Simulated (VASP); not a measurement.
# MnI2 (P-3m1) in VASP: single point with LDA

Aim: the single point of MnI2 with LDA.

Program: VASP 6.6.1. These are calculated values, not measurements. Logs are shortened: lines on timing, memory, paths and dates and some standing lists are left out, and cuts for length are marked.

## Step 1: The cell of the first run

The structure is trigonal, space group P-3m1 (No. 164). The conventional cell has a = 4.160 Å, b = 4.160 Å, c = 6.820 Å, α = 90.00°, β = 90.00°, γ = 120.00°. Within 3.9 Å of I (site symmetry 3m) lie 3 Mn at 2.95 Å. Within 3.9 Å of Mn (site symmetry -3m) lie 6 I at 2.95 Å.

## Step 2: Single point, LDA

Input file INCAR:

```
PREC = Accurate
ENCUT = 500
EDIFF = 1E-6
ISMEAR = 0
SIGMA = 0.02
LREAL = False
LASPH = True
NELM = 120
ALGO = Normal
ISIF = 2
LWAVE = False
LCHARG = False
GGA = CA
NBANDS = 20
GGA_COMPAT = False
```

Input file KPOINTS:

```
Automatic mesh
0
Gamma
  11 11 6
```

Input file POSCAR:

```
MnI2
1.0
    4.1600000000      0.0000000000      0.0000000000
   -2.0800000000      3.6026656797      0.0000000000
    0.0000000000      0.0000000000      6.8200000000
I Mn
2 1
Direct
    0.6666666667      0.3333333333      0.7500000000
    0.3333333333      0.6666666667      0.2500000000
    0.0000000000      0.0000000000      0.0000000000
```

Potentials or basis: VASP PAW LDA potentials, release 64 (I, Mn_pv).

Run with:

```
$ cat potpaw_LDA.64/I/POTCAR potpaw_LDA.64/Mn_pv/POTCAR > POTCAR
$ mpirun -np 1 vasp_std > vasp.out
```

OUTCAR:

```text
PREC = Accurate
   ENCUT = 500
   EDIFF = 1E-6
   ISMEAR = 0
   LREAL = False
   LASPH = True
   NELM = 120
   ISIF = 2
   GGA = CA

 ion  position               nearest neighbor table
   1  0.667  0.333  0.750-   3 2.95   3 2.95   3 2.95
   2  0.333  0.667  0.250-   3 2.95   3 2.95   3 2.95
   3  0.000  0.000  0.000-   1 2.95   2 2.95   2 2.95   1 2.95   1 2.95   2 2.95

  LATTYP: Found a hexagonal cell.
 ALAT       =     4.1600000000
 C/A-ratio  =     1.6394230769

  Lattice vectors:

 A1 = (   4.1600000000,   0.0000000000,   0.0000000000)
 A2 = (  -2.0800000000,   3.6026656797,   0.0000000000)
 A3 = (   0.0000000000,   0.0000000000,   6.8200000000)

Analysis of symmetry for initial positions (statically):
=====================================================================
 Subroutine PRICEL returns:
 Original cell was already a primitive cell.

 Routine SETGRP: Setting up the symmetry group for a
 hexagonal supercell.

 Subroutine GETGRP returns: Found 12 space group operations
 (whereof 12 operations were pure point group operations)
 out of a pool of 24 trial point group operations.

The static configuration has the point symmetry D_3d.

Analysis of symmetry for dynamics (positions and initial velocities):
=====================================================================
 Subroutine PRICEL returns:
 Original cell was already a primitive cell.

 Routine SETGRP: Setting up the symmetry group for a
 hexagonal supercell.

 Subroutine GETGRP returns: Found 12 space group operations
 (whereof 12 operations were pure point group operations)
 out of a pool of 24 trial point group operations.

The dynamic configuration has the point symmetry D_3d.

 Subroutine INISYM returns: Found 12 space group operations
 (whereof 12 operations are pure point group operations),
 and found     1 'primitive' translations

----------------------------------------------------------------------------------------

                                     Primitive cell

  volume of cell :     102.2119

  direct lattice vectors                    reciprocal lattice vectors
     4.160000000  0.000000000  0.000000000     0.240384615  0.138786122  0.000000000
    -2.080000000  3.602665680  0.000000000     0.000000000  0.277572245  0.000000000
     0.000000000  0.000000000  6.820000000     0.000000000  0.000000000  0.146627566

  length of vectors
     4.160000000  4.160000000  6.820000000     0.277572245  0.277572245  0.146627566

  position of ions in fractional coordinates (direct lattice)
     0.666666667  0.333333333  0.750000000
     0.333333333  0.666666667  0.250000000
     0.000000000  0.000000000  0.000000000

  ion indices of the primitive-cell ions
   primitive index   ion index
                 1           1
                 2           2
                 3           3

----------------------------------------------------------------------------------------

 KPOINTS: Automatic mesh

Automatic generation of k-mesh.
 Grid dimensions read from file:
 generate k-points for:   11   11    6

 Generating k-lattice:

  Cartesian coordinates                     Fractional coordinates (reciprocal lattice)
     0.021853147  0.012616920  0.000000000     0.090909091  0.000000000  0.000000000
     0.000000000  0.025233840  0.000000000     0.000000000  0.090909091  0.000000000
     0.000000000  0.000000000  0.024437928     0.000000000  0.000000000  0.166666667

  Length of vectors
     0.025233840  0.025233840  0.024437928

  Shift w.r.t. Gamma in fractional coordinates (k-lattice)
     0.000000000  0.000000000  0.000000000

 Subroutine IBZKPT returns following result:
 ===========================================

 Found     84 irreducible k-points:

 Following reciprocal coordinates:
            Coordinates               Weight
  0.000000  0.000000  0.000000      1.000000
  0.090909 -0.000000  0.000000      6.000000
  0.181818  0.000000  0.000000      6.000000
  0.272727  0.000000  0.000000      6.000000
  0.363636 -0.000000  0.000000      6.000000
  0.454545 -0.000000  0.000000      6.000000
[... 16 lines left out ...]
  0.000000  0.272727  0.166667      6.000000
  0.363636 -0.000000  0.166667      6.000000
 [... further k-points ...]
   k-points           NKPTS =     84   k-points in BZ     NKDIM =     84   number of bands    NBANDS=     20
   number of dos      NEDOS =    301   number of ions     NIONS =      3
   total plane-waves  NPLWV =  45000
   dimension x,y,z NGX =    30 NGY =   30 NGZ =   50
   dimension x,y,z NGXF=    60 NGYF=   60 NGZF=  100
   ions per type =               2   1
   NGX,Y,Z   is equivalent  to a cutoff of  11.99, 11.99, 12.19 a.u.
   NGXF,Y,Z  is equivalent  to a cutoff of  23.98, 23.98, 24.38 a.u.
 SYSTEM =  unknown system
   PREC   = accura    normal or accurate (medium, high low for compatibility)
   ISTART =      0    job   : 0-new  1-cont  2-samecut
   ICHARG =      2    charge: 1-file 2-atom 10-const
   ISPIN  =      1    spin polarized calculation?
   LNONCOLLINEAR =      F non collinear calculations
   LSORBIT =      F    spin-orbit coupling
   LASPH  =      T    aspherical Exc in radial PAW
   ENCUT  =  500.0 eV  36.75 Ry    6.06 a.u.   7.58  7.58 12.43*2*pi/ulx,y,z
   NELM   =    120;   NELMIN=  2; NELMDL= -5     # of ELM steps
   EDIFF  = 0.1E-05   stopping-criterion for ELM
   LREAL  =      F    real-space projection
   EDIFFG = 0.1E-04   stopping-criterion for IOM
   NSW    =      0    number of steps for IOM
   IBRION =     -1    ionic relax: 0-MD 1-quasi-New 2-CG
   NFREE  =      0    steps in history (QN), initial steepest desc. (CG)
   ISIF   =      2    stress and relaxation
   ISYM   =      2    0-nonsym 1-usesym 2-fastsym
   POTIM  = 0.5000    time-step for ionic-motion
   TEBEG  =    0.0;   TEEND  =   0.0 temperature during run
   PSTRESS=    0.0 pullay stress
   NELECT =      27.0000    total number of electrons
   NUPDOWN=      -1.0000    fix difference up-down
   EMIN   =  10.00;   EMAX   =-10.00  energy-range for DOS
   EFERMI =   0.00;   METHOD = LEGACY
   ISMEAR =     0;   SIGMA  =   0.02  broadening in eV -4-tet -1-fermi 0-gaus
   EFERMI_NEDOS =   21; number of points for ismear=-14 and -15
   IALGO  =     38    algorithm
   IMIX   =      4    mixing-type and parameters
     AMIX     =   0.40;   BMIX     =  1.00
     AMIX_MAG =   1.60;   BMIX_MAG =  1.00
  volume/ion in A,a.u.               =      34.07       229.92
  Fermi-wavevector in a.u.,A,eV,Ry     =   1.050418  1.985002 15.012372  1.103378
  Thomas-Fermi vector in A             =   2.185420
   LORBIT       =      0    0 simple, 1 ext, 2 COOP (PROOUT), +10 PAW based schemes
   GGA     = CA    functional components
   LHFCALC =     F    Hartree Fock is set to
   AEXX    =    0.0000 exact exchange contribution
   IVDW    =     0    specifies the selected vdW correction
   LEPSILON=     F    determine dielectric tensor
   LRPA    =     F    only Hartree local field effects (RPA)
 non-spin polarized calculation
 Gauss-broadening in eV      SIGMA  =   0.02
  energy-cutoff  :      500.00
  volume of cell :      102.21
 maximum number of plane-waves:      2619
   NGX = 15   NGY = 15   NGZ = 25

 number of electron      27.0000006 magnetization

 Free energy of the ion-electron system (eV)
  ---------------------------------------------------
  ext. energy  EPLUGINS =         0.00000000
  ---------------------------------------------------
  free energy    TOTEN  =       -12.07959856 eV

  energy without entropy =      -12.07252584  energy(sigma->0) =      -12.07606220

 E-fermi :   3.8725     XC(G=0):  -8.9697

 val. band max:        3.8713277767   @ k =   0.2727   0.0909   0.1667
 cond. band min:       3.8730223132   @ k =  -0.1818  -0.4545   0.3333
 fundamental gap:      0.0016945365
 Fermi energy:         3.8725440606

 k-point     1 :       0.0000    0.0000    0.0000
  band No.  band energies     occupation
      1     -43.4165      2.00000
      2     -43.2976      2.00000
      3     -43.2976      2.00000
      4      -9.7664      2.00000
      5      -9.1130      2.00000
      6      -1.1444      2.00000
[... 12 lines left out ...]
     19       9.9314      0.00000
     20       9.9314      0.00000

 k-point     2 :       0.0909   -0.0000    0.0000
  band No.  band energies     occupation
      1     -43.4165      2.00000
      2     -43.2977      2.00000
      3     -43.2976      2.00000
      4      -9.7257      2.00000
      5      -9.0948      2.00000
      6      -1.0739      2.00000
[... 12 lines left out ...]
     19       9.5398      0.00000
     20      10.0791      0.00000

 k-point     3 :       0.1818    0.0000    0.0000
  band No.  band energies     occupation
      1     -43.4165      2.00000
      2     -43.2980      2.00000
      3     -43.2977      2.00000
      4      -9.6111      2.00000
      5      -9.0470      2.00000
      6      -0.8723      2.00000
[... 12 lines left out ...]
     19       9.2081      0.00000
     20      10.3219      0.00000

 k-point     4 :       0.2727    0.0000    0.0000
  band No.  band energies     occupation
      1     -43.4164      2.00000
      2     -43.2984      2.00000
      3     -43.2978      2.00000
      4      -9.4452      2.00000
      5      -8.9894      2.00000
      6      -0.5928      2.00000
[... 12 lines left out ...]
     19       9.3219      0.00000
     20      10.2414      0.00000

 k-point     5 :       0.3636   -0.0000    0.0000
  band No.  band energies     occupation
      1     -43.4164      2.00000
      2     -43.2987      2.00000
      3     -43.2979      2.00000
      4      -9.2665      2.00000
      5      -8.9506      2.00000
      6      -0.6745      2.00000
[... 12 lines left out ...]
     19       9.0080      0.00000
     20       9.9920      0.00000

 k-point     6 :       0.4545   -0.0000    0.0000
  band No.  band energies     occupation
      1     -43.4163      2.00000
      2     -43.2989      2.00000
      3     -43.2979      2.00000
      4      -9.1307      2.00000
      5      -8.9509      2.00000
      6      -0.9746      2.00000
[... 12 lines left out ...]
     19       8.8075      0.00000
     20       9.8295      0.00000

 k-point     7 :       0.0909    0.0909    0.0000
  band No.  band energies     occupation
      1     -43.4165      2.00000
      2     -43.2979      2.00000
      3     -43.2977      2.00000
      4      -9.6480      2.00000
      5      -9.0617      2.00000
      6      -0.9376      2.00000
[... 12 lines left out ...]
     19       9.0521      0.00000
     20      10.2223      0.00000
[... 277 lines left out ...]
 k-point    20 :       0.1818    0.0000    0.1667
  band No.  band energies     occupation
      1     -43.4165      2.00000
      2     -43.2980      2.00000
      3     -43.2977      2.00000
      4      -9.5788      2.00000
      5      -9.0883      2.00000
      6      -0.7430      2.00000
[... 12 lines left out ...]
     19       9.2071      0.00000
     20      10.1496      0.00000

 k-point    21 :       0.0000    0.1818    0.1667
  band No.  band energies     occupation
      1     -43.4165      2.00000
      2     -43.2980      2.00000
      3     -43.2977      2.00000
      4      -9.5806      2.00000
      5      -9.0858      2.00000
      6      -0.7727      2.00000
[... 12 lines left out ...]
     19       9.3893      0.00000
     20      10.4482      0.00000

 k-point    22 :       0.2727    0.0000    0.1667
  band No.  band energies     occupation
      1     -43.4164      2.00000
      2     -43.2984      2.00000
      3     -43.2978      2.00000
      4      -9.4159      2.00000
      5      -9.0247      2.00000
      6      -0.4895      2.00000
[... 12 lines left out ...]
     19       9.3385      0.00000
     20       9.7730      0.00000

 k-point    23 :       0.0000    0.2727    0.1667
  band No.  band energies     occupation
      1     -43.4164      2.00000
      2     -43.2984      2.00000
      3     -43.2978      2.00000
      4      -9.4214      2.00000
      5      -9.0177      2.00000
      6      -0.6436      2.00000
[... 12 lines left out ...]
     19       9.9303      0.00000
     20      10.4280      0.00000

 k-point    24 :       0.3636   -0.0000    0.1667
  band No.  band energies     occupation
      1     -43.4164      2.00000
      2     -43.2987      2.00000
      3     -43.2979      2.00000
      4      -9.2418      2.00000
      5      -8.9782      2.00000
      6      -0.6125      2.00000
[... 12 lines left out ...]
     19       9.1355      0.00000
     20       9.6615      0.00000

 [... further k-points ...]

------------------------ aborting loop because EDIFF is reached ----------------------------------------

  FORCE on cell =-STRESS in cart. coord.  units (eV):
  Direction    XX          YY          ZZ          XY          YZ          ZX
  --------------------------------------------------------------------------------------
  -------------------------------------------------------------------------------------
  Total       -6.8699918     -6.8699918     -7.4436568      0.0000000     -0.0000000      0.0000000
  in kB     -107.6874605   -107.6874605   -116.6796871      0.0000000     -0.0000000      0.0000000
  external PRESSURE =    -110.6848693 kB  Pullay stress =       0.0000000 kB

 VOLUME and BASIS-vectors are now :
 -----------------------------------------------------------------------------
  energy-cutoff  :      500.00
  volume of cell :      102.21
      direct lattice vectors                 reciprocal lattice vectors
     4.160000000  0.000000000  0.000000000     0.240384615  0.138786122  0.000000000
    -2.080000000  3.602665680  0.000000000     0.000000000  0.277572245  0.000000000
     0.000000000  0.000000000  6.820000000     0.000000000  0.000000000  0.146627566

 POSITION                                       TOTAL-FORCE (eV/Angst)
 -----------------------------------------------------------------------------------
      2.08000      1.20089      5.11500        -0.000000      0.000000      1.959293
     -0.00000      2.40178      1.70500         0.000000     -0.000000     -1.959293
      0.00000      0.00000      0.00000         0.000000      0.000000      0.000000
 -----------------------------------------------------------------------------------
    total drift:                                0.000000      0.000000     -0.000000

  FREE ENERGIE OF THE ION-ELECTRON SYSTEM (eV)
  ---------------------------------------------------
  free  energy   TOTEN  =       -12.0795985556 eV

  energy  without entropy=      -12.0725258412  energy(sigma->0) =      -12.07606220
```

Run time: 4 min. Hardware: 1 thread of Intel Xeon 8481C, shared host; peak memory 0.28 GiB.

Results:

* Free energy: -12.0796 eV
* Pressure: -11.1 GPa
* Largest force: 1.959 eV/Å
* Band gap on the k mesh: zero (an odd number of electrons rules out a gap without spin polarisation)

Forces on the atoms (eV/Å):
```
I    0.000  0.000  1.959
I    0.000  0.000 -1.959
Mn   0.000  0.000  0.000
```

Levels at points of the mesh, in eV from the Fermi level:
```csv
k point,band 11,band 12,band 13,band 14,band 15,band 16,band 17,band 18
"(0.00, 0.00, 0.00)",-1.50,-0.34,-0.34,-0.29,0.59,0.59,2.36,3.63
"(0.00, 0.00, 0.50)",-1.67,-0.34,-0.34,-0.23,0.71,0.71,3.75,3.83
```

Caveat: the cell stands under tension; spin-orbit coupling is left out, which moves the levels of the heavy elements; an odd number of electrons without spin polarisation forces a metal; a magnetic or distorted state may lie lower; the run has no spin polarisation; semilocal functionals often make such compounds metallic where correlation or magnetic order opens a gap, which also shifts bond lengths. Spin polarisation is off, so any magnetic state and its effect on volume and gap are missing.
